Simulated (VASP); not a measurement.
A run of VASP 6.6.1:

INCAR

```
SYSTEM = Cd4Se
PREC = Accurate
ENCUT = 500
EDIFF = 1E-7
ISMEAR = 0
SIGMA = 0.2
LREAL = .False.
LASPH = .True.
NELM = 120
ALGO = Normal
ISIF = 3
LWAVE = .False.
LCHARG = .False.
GGA = PE
IBRION = 2
NSW = 36
EDIFFG = -0.08
GGA_COMPAT = .False.
NELMIN = 4
```

File KPOINTS:

```
Automatic mesh
0
Gamma
  3 3 3
  0 0 0
```

Contents of POSCAR:

```
Cd4Se
1.0
    5.1000000000      0.0000000000      0.0000000000
    0.0000000000      5.1000000000      0.0000000000
    0.0000000000      0.0000000000      5.1000000000
Cd Se
4 1
Direct
    0.0000000000      0.5000000000      0.5000000000
    0.5000000000      0.0000000000      0.5000000000
    0.5000000000      0.5000000000      0.0000000000
    0.0000000000      0.0000000000      0.0000000000
    0.5000000000      0.5000000000      0.5000000000
```

Potentials or basis: VASP PAW PBE potentials, release 64 (Cd, Se).

The run is started by

```sh
$ cat potpaw_PBE.64/Cd/POTCAR potpaw_PBE.64/Se/POTCAR > POTCAR
$ mpirun -np 1 vasp_std > vasp.out
```

Hardware: 1 thread of Intel Xeon 8481C, on a shared host.

How long does it take, and how much memory?

Wall time 33 s on 1 thread of Intel Xeon 8481C, on a shared host, peak memory 0.24 GiB. Counts: scf iterations 25, k points 4, ion steps 2.
